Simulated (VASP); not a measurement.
Ta: relaxation of cell and atoms with PBEsol

Ta:

```xyz
4
Lattice="3.0484 0.0000 0.0000 -1.5242 2.6400 0.0000 0.0000 0.0000 9.8319" Properties=species:S:1:pos:R:3 pbc="T T T"
Ta    0.0000    0.0000    0.0000
Ta    0.0000    0.0000    4.9159
Ta    0.0000    1.7600    7.3739
Ta    1.5242    0.8800    2.4580
```

This isn't the form of Ta at room conditions, which is bcc.

```yaml
Program: VASP 6.6.1
Task: relaxation of cell and atoms
Functional: PBEsol
Potentials_or_basis: VASP PAW PBE potentials, release 64 (Ta_pv)
Cutoff: 500 eV
k_mesh: 6 × 6 × 2
Occupations: gaussian, width 0.1 eV
Spin: no spin polarisation
Dipole_correction: no
Further_INCAR_settings: ALGO = Normal; EDIFF = 1e-07; IBRION = 2; EDIFFG = -0.04; NSW = 90; ISIF = 3
```

```yaml
Relaxed_volume: 18.13 Å³/atom
Relaxed_cell: a = 2.914 Å, b = 2.914 Å, c = 9.858 Å, α = 90.00°, β = 90.00°, γ = 120.00°
Space_group_after_relaxing_to_0.1_Å: P6_3/mmc (No. 194)
Energy_gained_by_relaxing: 91.2 meV/atom
Ionic_steps: 10
Pressure_after_relaxing: 0.0 GPa
Band_gap_on_the_k_mesh: zero (bands 22 and 23 overlap by 0.98 eV)
```

Step by step:
```
step  energy change (eV)  largest force (eV/Å)  pressure (GPa)  volume (Å³)
   1              0.0000                0.0000          -14.43        79.13
   2              1.3782                0.0000           52.27        60.41
   3             -0.3276                0.0000           -0.85        73.01
   4             -0.3298                0.0000            0.31        72.59
   5             -0.3298                0.0000            0.66        72.46
   6             -0.3644                0.0000            0.61        72.30
   7             -0.3646                0.0000            0.63        72.29
   8             -0.3646                0.0000            0.63        72.28
   9             -0.3633                0.0000           -1.20        72.94
  10             -0.3650                0.0000            0.00        72.51
```

Final structure:
```xyz
4
Lattice="2.9143 0.0000 0.0000 -1.4572 2.5239 0.0000 0.0000 0.0000 9.8577" Properties=species:S:1:pos:R:3 pbc="T T T"
Ta    0.0000    0.0000    9.8577
Ta    0.0000    0.0000    4.9289
Ta    0.0000    1.6826    7.3933
Ta    1.4572    0.8413    2.4644
```

Levels at points of the mesh, in eV from the Fermi level:
| k point | band 19 | band 20 | band 21 | band 22 | band 23 | band 24 | band 25 | band 26 |
| --- | --- | --- | --- | --- | --- | --- | --- | --- |
| (0.00, 0.00, 0.00) | -0.07 | 0.28 | 0.28 | 0.35 | 0.35 | 0.43 | 0.85 | 0.94 |
| (0.50, 0.00, 0.00) | -2.22 | -1.10 | -0.52 | 0.40 | 0.58 | 1.62 | 2.37 | 2.46 |
| (0.00, 0.00, 0.50) | -0.43 | -0.43 | 0.40 | 0.40 | 0.40 | 0.40 | 0.76 | 0.76 |
| (0.50, 0.00, 0.50) | -1.04 | -1.04 | 0.38 | 0.38 | 0.92 | 0.92 | 1.36 | 1.36 |

Wall time 3.9 min on 1 thread of Intel Xeon 8481C (shared host), peak memory 0.21 GiB.

Caveat: the k points lie up to 0.41 Å⁻¹ apart in the final cell, too coarse for converged energies and pressures of a metal; the PAW data sets were made with another functional, which shifts forces and pressure a little; spin-orbit coupling is left out, which moves the levels of the heavy elements.
